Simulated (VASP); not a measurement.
# Al16O: single point with PBE

Al16O, a slab with vacuum:

```
CELL_PARAMETERS angstrom
5.71352 0.00000 0.00000
0.00000 8.08013 0.00000
0.00000 0.00000 19.74328
ATOMIC_POSITIONS crystal
Al 0.25000 0.25000 0.20260
Al 0.25000 0.75000 0.20260
Al 0.75000 0.25000 0.20260
Al 0.75000 0.75000 0.20260
Al 0.00000 0.00000 0.27495
Al 0.00000 0.50000 0.27495
Al 0.50000 0.00000 0.27495
Al 0.50000 0.50000 0.27495
Al 0.25000 0.25000 0.34955
Al 0.25000 0.75000 0.34955
Al 0.75000 0.25000 0.34955
Al 0.75000 0.75000 0.34955
Al 0.00000 0.00000 0.41752
Al 0.00000 0.50000 0.41752
Al 0.50000 0.00000 0.41752
Al 0.50000 0.50000 0.41752
O 0.16667 0.12500 0.46343
```

```
Program             : VASP 6.6.1
Task                : single point
Functional          : PBE
Potentials or basis : VASP PAW PBE potentials, release 64 (Al, O)
Cutoff              : 520 eV
k mesh              : 5 × 4 × 1
Occupations         : gaussian, width 0.1 eV
Spin                : no spin polarisation
```

* Largest force: 2.677 eV/Å
* Band gap on the k mesh: zero (bands 27 and 28 overlap by 0.70 eV)

Forces in eV/Å, atoms in the order of the input:
```
Al   0.059  0.004  0.179
Al   0.002 -0.048  0.194
Al  -0.057  0.016  0.213
Al   0.024 -0.091  0.259
Al  -0.087  0.140 -0.092
Al  -0.046  0.067 -0.236
Al   0.005  0.124 -0.132
Al   0.086  0.039 -0.257
Al  -0.115 -0.045  0.381
Al   0.041  0.120  0.092
Al  -0.196 -0.037 -0.197
Al   0.018 -0.011  0.011
Al  -1.922 -1.301 -0.941
Al   0.022 -0.006  0.015
Al  -0.460  0.456  0.495
Al   0.003  0.034 -0.042
O    2.622  0.537  0.060
```

Levels at points of the mesh, in eV from the Fermi level:
```tsv
k point	band 25	band 26	band 27	band 28	band 29	band 30
(0.00, 0.00, 0.00)	-0.79	-0.56	-0.47	-0.39	0.15	0.44
(0.00, 0.50, 0.00)	-0.83	-0.82	-0.59	-0.49	0.28	0.32
```

Wall time 20 min on 1 thread of Intel Xeon 8259CL, with other jobs on the host, peak memory 0.86 GiB.
